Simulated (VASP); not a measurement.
# ZrAl14N16 (a cell with a defect) in VASP: further runs

The runs below take ZrAl14N16 (a cell with a defect) through single point, with PBE0, PBE.

All numbers are computed with VASP 6.6.1; they aren't measurements. Logs are shortened: lines on timing, memory, paths and dates and some standing lists are left out, and cuts for length are marked.

## Step 1: The cell of the first run

The cell holds a defect, 31 atoms: a = 6.260 Å, b = 6.260 Å, c = 10.035 Å, α = 90.00°, β = 90.00°, γ = 120.00°.

## Step 2: Single point, PBE0

POSCAR

```
ZrAl14N16
1.0
    6.2595139100      0.0000000600      0.0000000000
   -3.1297570100      5.4208980300      0.0000000000
    0.0000000000      0.0000000000     10.0348065900
Zr N Al
1 16 14
Direct
    0.2342693900      0.2211279700      0.3334795300
    0.3824692900      0.1197419200      0.4759360500
    0.1313026800      0.3724326200      0.1654058600
    0.3339025500      0.1684577600      0.9427709800
    0.1718483200      0.3323520700      0.7538327100
    0.3552859000      0.6450676200      0.4158006900
    0.1498145600      0.8622735300      0.2050694700
    0.3353802600      0.6931798300      0.9460391500
    0.1683642500      0.8197709600      0.6927830900
    0.8656056900      0.1485205800      0.4115105900
    0.6446935500      0.3521484100      0.1992031500
    0.8106652300      0.1672182700      0.9468214800
    0.6846883300      0.3353862900      0.6919685300
    0.8473861200      0.6558503800      0.4495027800
    0.6580060800      0.8403956300      0.1843777000
    0.8284390900      0.6749584000      0.9409675400
    0.6697422500      0.8353052300      0.6848076200
    0.3409519600      0.1625065100      0.7441211700
    0.1603154600      0.3439443400      0.9742531800
    0.3213233100      0.6930196100      0.2347190900
    0.1844496400      0.7903786900      0.5011669800
    0.3386588300      0.6690875100      0.7567997800
    0.1627623800      0.8511054500      1.0080797500
    0.8042599600      0.1795289500      0.2287735200
    0.7099673900      0.3196514900      0.4988945400
    0.8351178600      0.1652735400      0.7571064100
    0.6517664100      0.3404083800      1.0068739600
    0.8207636900      0.6728218400      0.2502189100
    0.6754570100      0.8234640200      0.4893656700
    0.8379762100      0.6661823600      0.7461664100
    0.6607016800      0.8406833400      0.9986709700
```

INCAR.step1

```
ALGO = Normal ; EDIFF = 1E-5
ENCUT = 520 ; GGA = PE
GGA_COMPAT = F ; ISIF = 2
ISMEAR = -1 ; LASPH = T
LREAL = Auto ; LWAVE = T
NBANDS = 88 ; NELECT = 136.0
NELM = 120 ; PREC = Accurate
SIGMA = 0.01
```

INCAR.step2

```
AEXX = 0.25 ; ALGO = Normal
EDIFF = 1E-6 ; ENCUT = 520
GGA = PE ; GGA_COMPAT = F
ISIF = 2 ; ISMEAR = -1
ISTART = 1 ; LASPH = T
LCHARG = T ; LELF = T
LHFCALC = T ; LREAL = Auto
LVHAR = T ; LWAVE = F
NBANDS = 88 ; NELECT = 136.0
NELM = 120 ; PREC = Accurate
PRECFOCK = Fast ; SIGMA = 0.01
```

KPOINTS

```
k-points
0
Gamma
  1 1 1
```

Potentials or basis: VASP PAW PBE potentials, release 64 (Zr_sv, N, Al).

Started as:

```sh
$ cat potpaw_PBE.64/Zr_sv/POTCAR potpaw_PBE.64/N/POTCAR potpaw_PBE.64/Al/POTCAR > POTCAR
$ cp INCAR.step1 INCAR
$ mpirun -np 1 vasp_gam > vasp.out
$ cp INCAR.step2 INCAR
$ mpirun -np 1 vasp_gam > vasp.out
```

OUTCAR:

```text
AEXX = 0.25
   EDIFF = 1E-6
   ENCUT = 520
   GGA = PE
   ISIF = 2
   ISMEAR = -1
   ISTART = 1
   LASPH = T
   LHFCALC = T
   LREAL = Auto
   NELECT = 136.0
   NELM = 120
   PREC = Accurate
   PRECFOCK = Fast

 ion  position               nearest neighbor table
   1  0.234  0.221  0.333-   2 1.97   3 2.18  10 2.26   7 2.41   6 2.51  11 2.64  24 2.78  20 2.90
                            21 3.06  25 3.19  28 3.21  28 3.43  29 3.49
   2  0.382  0.120  0.476-  25 1.80  21 1.82   1 1.97
   3  0.131  0.372  0.165-  20 1.88  24 1.89  19 1.94   1 2.18
   4  0.334  0.168  0.943-  27 1.84  23 1.84  19 1.92  18 1.99
   5  0.172  0.332  0.754-  22 1.83  26 1.83  18 1.84  19 2.22
   6  0.355  0.645  0.416-  20 1.87  29 1.89  21 1.92   1 2.51
   7  0.150  0.862  0.205-  28 1.85  20 1.87  23 1.98   1 2.41
   8  0.335  0.693  0.946-  31 1.84  23 1.90  22 1.91  19 1.91
   9  0.168  0.820  0.693-  22 1.86  30 1.87  18 1.93  21 1.94
  10  0.866  0.149  0.412-  24 1.90  29 1.94  25 1.98   1 2.26
  11  0.645  0.352  0.199-  28 1.81  24 1.83  27 1.93   1 2.64
  12  0.811  0.167  0.947-  31 1.85  27 1.90  26 1.91  19 1.92
  13  0.685  0.335  0.692-  26 1.86  30 1.88  18 1.94  25 1.95
  14  0.847  0.656  0.450-  29 1.88  25 1.90  21 1.91  28 2.01
  15  0.658  0.840  0.184-  31 1.86  24 1.90  20 1.90  28 1.91
  16  0.828  0.675  0.941-  31 1.90  27 1.93  23 1.93  30 1.96
  17  0.670  0.835  0.685-  30 1.93  26 1.93  22 1.93  29 1.96
  18  0.341  0.163  0.744-   5 1.84   9 1.93  13 1.94   4 1.99  19 3.03  22 3.08  26 3.09  30 3.13
                            27 3.13  30 3.13  23 3.14  21 3.17  25 3.18  26 3.18  22 3.18
[... 12 lines left out ...]
  25  0.710  0.320  0.499-   2 1.80  14 1.90  13 1.95  10 1.98  21 2.96  24 3.00  26 3.00  29 3.01
                            30 3.13  28 3.17  18 3.18   1 3.19  29 3.27  21 3.30
  26  0.835  0.165  0.757-   5 1.83  13 1.86  12 1.91  17 1.93  19 2.80  31 3.00  25 3.00  18 3.09
                            22 3.11  30 3.13  30 3.13  22 3.15  27 3.17  18 3.18  29 3.26
  27  0.652  0.340  0.007-   4 1.84  12 1.90  16 1.93  11 1.93  24 2.80  28 3.03  23 3.06  19 3.10
                            31 3.10  18 3.13  31 3.16  30 3.16  26 3.17  19 3.19  23 3.20
  28  0.821  0.673  0.250-  11 1.81   7 1.85  15 1.91  14 2.01  29 2.89  27 3.03  24 3.05  23 3.06
                            20 3.08  31 3.09  25 3.17  20 3.20   1 3.21  21 3.22  24 3.23   1 3.43
  29  0.675  0.823  0.489-  14 1.88   6 1.89  10 1.94  17 1.96  28 2.89  21 2.98  25 3.01  30 3.11
                            20 3.21  22 3.25  26 3.26  24 3.26  25 3.27  21 3.30   1 3.49
  30  0.838  0.666  0.746-   9 1.87  13 1.88  17 1.93  16 1.96  29 3.11  21 3.11  25 3.13  22 3.13
                            18 3.13  26 3.13  18 3.13  26 3.13  22 3.14  27 3.16  23 3.17  31 3.17
  31  0.661  0.841  0.999-   8 1.84  12 1.85  15 1.86  16 1.90  24 2.95  22 2.99  26 3.00  20 3.00
                            28 3.09  27 3.10  23 3.11  19 3.13  19 3.15  23 3.15  27 3.16  30 3.17

  LATTYP: Found a hexagonal cell.
 ALAT       =     6.2595139100
 C/A-ratio  =     1.6031287308

  Lattice vectors:

 A1 = (   6.2595139100,   0.0000000600,   0.0000000000)
 A2 = (  -3.1297570100,   5.4208980300,   0.0000000000)
 A3 = (   0.0000000000,   0.0000000000,  10.0348065900)

Analysis of symmetry for initial positions (statically):
=====================================================================
 Subroutine PRICEL returns:
 Original cell was already a primitive cell.

 Routine SETGRP: Setting up the symmetry group for a
 hexagonal supercell.

 Subroutine GETGRP returns: Found  1 space group operations
 (whereof  1 operations were pure point group operations)
 out of a pool of 24 trial point group operations.

The static configuration has the point symmetry C_1 .

Analysis of symmetry for dynamics (positions and initial velocities):
=====================================================================
 Subroutine PRICEL returns:
 Original cell was already a primitive cell.

 Routine SETGRP: Setting up the symmetry group for a
 hexagonal supercell.

 Subroutine GETGRP returns: Found  1 space group operations
 (whereof  1 operations were pure point group operations)
 out of a pool of 24 trial point group operations.

The dynamic configuration has the point symmetry C_1 .

 Subroutine INISYM returns: Found  1 space group operations
 (whereof  1 operations are pure point group operations),
 and found     1 'primitive' translations

----------------------------------------------------------------------------------------

[... 86 lines left out ...]

 Generating k-lattice:

  Cartesian coordinates                     Fractional coordinates (reciprocal lattice)
     0.159756813  0.092235641  0.000000000     1.000000000  0.000000000  0.000000000
    -0.000000002  0.184471279  0.000000000     0.000000000  1.000000000  0.000000000
     0.000000000  0.000000000  0.099653141     0.000000000  0.000000000  1.000000000

  Length of vectors
     0.184471279  0.184471279  0.099653141

  Shift w.r.t. Gamma in fractional coordinates (k-lattice)
     0.000000000  0.000000000  0.000000000

 Subroutine IBZKPT returns following result:
 ===========================================

 Found      1 irreducible k-points:

 Following reciprocal coordinates:
            Coordinates               Weight
  0.000000  0.000000  0.000000      1.000000
   k-points           NKPTS =      1   k-points in BZ     NKDIM =      1   number of bands    NBANDS=     88
   number of dos      NEDOS =    301   number of ions     NIONS =     31
   total plane-waves  NPLWV = 184320
   dimension x,y,z NGX =    48 NGY =   48 NGZ =   80
   dimension x,y,z NGXF=    96 NGYF=   96 NGZF=  160
   ions per type =               1  16  14
   NGX,Y,Z   is equivalent  to a cutoff of  12.75, 12.75, 13.25 a.u.
   NGXF,Y,Z  is equivalent  to a cutoff of  25.50, 25.50, 26.51 a.u.
 SYSTEM =  unknown system
   PREC   = accura    normal or accurate (medium, high low for compatibility)
   ISTART =      1    job   : 0-new  1-cont  2-samecut
   ICHARG =      0    charge: 1-file 2-atom 10-const
   ISPIN  =      1    spin polarized calculation?
   LNONCOLLINEAR =      F non collinear calculations
   LSORBIT =      F    spin-orbit coupling
   LASPH  =      T    aspherical Exc in radial PAW
   ENCUT  =  520.0 eV  38.22 Ry    6.18 a.u.  11.64 11.64 18.66*2*pi/ulx,y,z
   NELM   =    120;   NELMIN=  2; NELMDL=  0     # of ELM steps
   EDIFF  = 0.1E-05   stopping-criterion for ELM
   LREAL  =      T    real-space projection
   EDIFFG = 0.1E-04   stopping-criterion for IOM
   NSW    =      0    number of steps for IOM
   IBRION =     -1    ionic relax: 0-MD 1-quasi-New 2-CG
   NFREE  =      0    steps in history (QN), initial steepest desc. (CG)
   ISIF   =      2    stress and relaxation
   ISYM   =      3    0-nonsym 1-usesym 2-fastsym
   POTIM  = 0.5000    time-step for ionic-motion
   TEBEG  =    0.0;   TEEND  =   0.0 temperature during run
   PSTRESS=    0.0 pullay stress
   NELECT =     136.0000    total number of electrons
   NUPDOWN=      -1.0000    fix difference up-down
   EMIN   =  10.00;   EMAX   =-10.00  energy-range for DOS
   EFERMI =   0.00;   METHOD = LEGACY
   ISMEAR =    -1;   SIGMA  =   0.01  broadening in eV -4-tet -1-fermi 0-gaus
   EFERMI_NEDOS =   21; number of points for ismear=-14 and -15
   IALGO  =     38    algorithm
   IMIX   =      1    mixing-type and parameters
     AMIX     =   0.40;   BMIX     =  1.00
     AMIX_MAG =   1.60;   BMIX_MAG =  1.00
  volume/ion in A,a.u.               =      10.98        74.12
  Fermi-wavevector in a.u.,A,eV,Ry     =   1.205630  2.278311 19.776675  1.453545
  Thomas-Fermi vector in A             =   2.341321
   LORBIT       =      0    0 simple, 1 ext, 2 COOP (PROOUT), +10 PAW based schemes
   GGA     = PE    functional components
   LHFCALC =     T    Hartree Fock is set to
   PRECFOCK=fast      Normal, Fast or Accurate (Low or Medium for compatibility)
   ENCUT4O =  -1.0   cutoff for four orbital integrals eV
   NKREDX  =     1    reduce k-point grid by
   NKREDY  =     1    reduce k-point grid by
   NKREDZ  =     1    reduce k-point grid by
   AEXX    =    0.2500 exact exchange contribution
   HFSCREEN=    0.0000 screening length (either q_TF or 0.3 A-1)
   HFSCREENC=   0.0000 screening length for correlation (either q_TF or 0.3 A-1)
   ENCUTFOCK=  -1.0 apply spherical cutoff to Coloumb kernel
   IVDW    =     0    specifies the selected vdW correction
   LEPSILON=     F    determine dielectric tensor
   LRPA    =     F    only Hartree local field effects (RPA)
 non-spin polarized calculation
  energy-cutoff  :      520.00
  volume of cell :      340.50
 maximum number of plane-waves:      4582
 NGX is ok and might be reduce to    48
  NGX = 24; NGY = 24; NGZ = 40

 number of electron     135.9999996 magnetization

 Free energy of the ion-electron system (eV)
  ---------------------------------------------------
  ext. energy  EPLUGINS =         0.00000000
  ---------------------------------------------------
  free energy    TOTEN  =      -267.36583082 eV

  energy without entropy =     -267.36583082  energy(sigma->0) =     -267.36583082

 E-fermi :   5.6570     XC(G=0):  -8.5215

 val. band max:        5.2944129049   @ k =   0.0000   0.0000   0.0000
 cond. band min:       9.5419886702   @ k =   0.0000   0.0000   0.0000
 fundamental gap:      4.2475757653
 Fermi energy:         5.6569722275

 k-point     1 :       0.0000    0.0000    0.0000
  band No.  band energies     occupation
      1     -46.2046      2.00000
      2     -23.0904      2.00000
      3     -23.0548      2.00000
      4     -22.7613      2.00000
      5     -12.0181      2.00000
      6     -10.9984      2.00000
[... 72 lines left out ...]
     79      12.6520      0.00000
     80      12.7498      0.00000
 [bands above 80 left out]

------------------------ aborting loop because EDIFF is reached ----------------------------------------

  FORCE on cell =-STRESS in cart. coord.  units (eV):
  Direction    XX          YY          ZZ          XY          YZ          ZX
  --------------------------------------------------------------------------------------
  -------------------------------------------------------------------------------------
  Total       20.4167400     26.6961998     -2.0551554      6.3163002     -9.2014562     16.5665113
  in kB       96.0674195    125.6143254     -9.6701763     29.7202522    -43.2958517     77.9508377
  external PRESSURE =      70.6705229 kB  Pullay stress =       0.0000000 kB

 VOLUME and BASIS-vectors are now :
 -----------------------------------------------------------------------------
  energy-cutoff  :      520.00
  volume of cell :      340.50
      direct lattice vectors                 reciprocal lattice vectors
     6.259513910  0.000000060  0.000000000     0.159756813  0.092235641  0.000000000
    -3.129757010  5.420898030  0.000000000    -0.000000002  0.184471279  0.000000000
     0.000000000  0.000000000 10.034806590     0.000000000  0.000000000  0.099653141

 POSITION                                       TOTAL-FORCE (eV/Angst)
 -----------------------------------------------------------------------------------
      0.77434      1.19871      3.34640         0.120669      0.125201      0.093517
      2.01931      0.64911      4.77593         0.006868     -0.026598     -0.183824
     -0.34373      2.01892      1.65982        -0.041025      0.000337      0.142175
      1.56284      0.91319      9.46052         0.042965     -0.026097      0.029868
      0.03551      1.80165      7.56457        -0.030475      0.019167     -0.003451
      0.20501      3.49685      4.17248        -0.012194      0.014204     -0.056036
[... 23 lines left out ...]
      3.16033      3.61131      7.48764         0.035234     -0.020170      0.004657
      1.50454      4.55726     10.02147        -0.031069      0.019461      0.036821
 -----------------------------------------------------------------------------------
    total drift:                                0.009296      0.000575      0.010456

  FREE ENERGIE OF THE ION-ELECTRON SYSTEM (eV)
  ---------------------------------------------------
  free  energy   TOTEN  =      -267.3658308208 eV

  energy  without entropy=     -267.3658308208  energy(sigma->0) =     -267.36583082
```

Wall time 4.5 min (1 thread of Intel Xeon 8481C, shared host); peak memory 0.49 GiB.

Results:

```yaml
Free_energy: -267.3658 eV
Largest_force: 0.197 eV/Å
```

Forces in eV/Å, atoms in the order of the input:
```
Zr   0.121  0.125  0.094
N    0.007 -0.027 -0.184
N   -0.041  0.000  0.142
N    0.043 -0.026  0.030
N   -0.030  0.019 -0.003
N   -0.012  0.014 -0.056
N   -0.051 -0.161 -0.020
N    0.032  0.026 -0.027
N    0.037 -0.059  0.018
N   -0.060 -0.080 -0.083
N    0.093  0.047 -0.030
N   -0.009 -0.047 -0.043
N    0.061 -0.006  0.025
N    0.019  0.005 -0.058
N   -0.009  0.029 -0.056
N   -0.012  0.009  0.007
N   -0.018  0.004  0.049
Al  -0.063  0.036  0.057
Al  -0.017  0.003  0.000
Al  -0.006 -0.009  0.045
Al  -0.012  0.134 -0.002
Al  -0.043 -0.078  0.078
Al   0.007  0.052 -0.038
Al  -0.009  0.026  0.040
Al  -0.129 -0.031  0.010
Al   0.048  0.075  0.071
Al  -0.028 -0.029 -0.016
Al   0.053 -0.031 -0.047
Al   0.024 -0.020 -0.043
Al   0.035 -0.020  0.005
Al  -0.031  0.019  0.037
```

Levels at points of the mesh, in eV from the Fermi level:
```csv
k point,band 64,band 65,band 66,band 67,band 68,band 69,band 70,band 71,band 72,band 73
"(0.00, 0.00, 0.00)",-1.30,-1.19,-0.67,-0.57,-0.36,3.89,4.97,5.26,5.66,6.12
```

Caveat: the k points lie up to 1.16 Å⁻¹ apart, too coarse for converged energies, forces and pressures; the cell carries a net charge on a neutralising background, which shifts energy and pressure; the cell is charged against a uniform background, so pressure and absolute levels hang on convention; the PAW data sets were made with another functional, which shifts forces and pressure a little.

## Step 3: Single point, PBE

INCAR

```
SYSTEM = ZrAl14N16
ALGO = Normal
EDIFF = 1E-6
ENCUT = 520
GGA = PE
GGA_COMPAT = .FALSE.
ISIF = 2
ISMEAR = -1
LASPH = .TRUE.
LCHARG = .TRUE.
LELF = .TRUE.
LREAL = Auto
LVHAR = .TRUE.
LWAVE = .FALSE.
NBANDS = 88
NELECT = 136.0
NELM = 120
PREC = Accurate
SIGMA = 0.01
```

KPOINTS

```
k-points
0
G
  1 1 1
  0 0 0
```

POSCAR

```
ZrAl14N16
1.0
    6.2595139100      0.0000000600      0.0000000000
   -3.1297570100      5.4208980300      0.0000000000
    0.0000000000      0.0000000000     10.0348065900
Zr N Al
1 16 14
Direct
    0.2342694217      0.2211279348      0.3334795713
    0.3824693556      0.1197419641      0.4759360290
    0.1313026000      0.3724325713      0.1654058785
    0.3339025486      0.1684576937      0.9427709359
    0.1718483918      0.3323521268      0.7538326655
    0.3552858970      0.6450676547      0.4158006398
    0.1498146186      0.8622735505      0.2050694233
    0.3353802467      0.6931797940      0.9460391603
    0.1683641963      0.8197709983      0.6927830584
    0.8656056078      0.1485205853      0.4115105720
    0.6446935351      0.3521484726      0.1992031418
    0.8106652510      0.1672182259      0.9468214374
    0.6846884119      0.3353863048      0.6919684936
    0.8473861313      0.6558503645      0.4495027343
    0.6580060596      0.8403956199      0.1843777439
    0.8284390810      0.6749584534      0.9409675130
    0.6697423696      0.8353053193      0.6848076182
    0.3409519942      0.1625064657      0.7441211680
    0.1603154982      0.3439443022      0.9742531570
    0.3213233821      0.6930196731      0.2347191228
    0.1844496381      0.7903786356      0.5011670085
    0.3386587598      0.6690874758      0.7567997382
    0.1627623710      0.8511054745      1.0080797183
    0.8042598768      0.1795289169      0.2287735174
    0.7099673320      0.3196514577      0.4988945183
    0.8351178801      0.1652735294      0.7571063709
    0.6517663324      0.3404083513      1.0068739152
    0.8207637453      0.6728219071      0.2502188734
    0.6754570122      0.8234641077      0.4893656849
    0.8379762652      0.6661824166      0.7461664490
    0.6607017427      0.8406833951      0.9986709669
```

Potentials or basis: VASP PAW PBE potentials, release 64 (Zr_sv, N, Al).

Started as:

```sh
$ cat potpaw_PBE.64/Zr_sv/POTCAR potpaw_PBE.64/N/POTCAR potpaw_PBE.64/Al/POTCAR > POTCAR
$ mpirun -np 1 vasp_gam > vasp.out
```

Wall time 84 s (1 thread of Intel Xeon 8481C, shared host); peak memory 0.42 GiB.

It converged, with:

* Free energy: -208.9248 eV
* Largest force: 0.047 eV/Å

Forces in eV/Å, atoms in the order of the input:
```
Zr  -0.015  0.006 -0.020
N    0.031 -0.014  0.033
N   -0.014  0.010 -0.018
N   -0.005  0.004  0.002
N    0.000  0.000 -0.006
N   -0.003  0.011  0.006
N    0.003 -0.008 -0.005
N    0.003 -0.002  0.002
N    0.001  0.002  0.000
N   -0.016 -0.005  0.010
N    0.005  0.001 -0.003
N    0.002 -0.001  0.000
N   -0.002 -0.002  0.002
N    0.006 -0.002 -0.003
N   -0.003  0.002  0.008
N   -0.005  0.001  0.006
N   -0.003  0.001  0.003
Al   0.007 -0.005 -0.004
Al   0.000 -0.002 -0.002
Al   0.002 -0.004 -0.004
Al  -0.005  0.003  0.001
Al  -0.002  0.000  0.000
Al   0.002 -0.003 -0.004
Al   0.004 -0.003  0.000
Al  -0.003  0.005 -0.001
Al   0.001  0.001  0.001
Al   0.005  0.000 -0.003
Al  -0.006  0.010  0.005
Al   0.005 -0.003  0.000
Al   0.006 -0.003 -0.002
Al  -0.002  0.002 -0.004
```

Levels at points of the mesh, in eV from the Fermi level:
| k point | band 64 | band 65 | band 66 | band 67 | band 68 | band 69 | band 70 | band 71 | band 72 | band 73 |
| --- | --- | --- | --- | --- | --- | --- | --- | --- | --- | --- |
| (0.00, 0.00, 0.00) | -1.11 | -0.98 | -0.51 | -0.46 | -0.24 | 1.81 | 2.86 | 3.13 | 3.53 | 4.03 |

Caveat: the k points lie up to 1.16 Å⁻¹ apart, too coarse for converged energies, forces and pressures; the cell carries a net charge on a neutralising background, which shifts energy and pressure; the cell is charged against a uniform background, so pressure and absolute levels hang on convention.
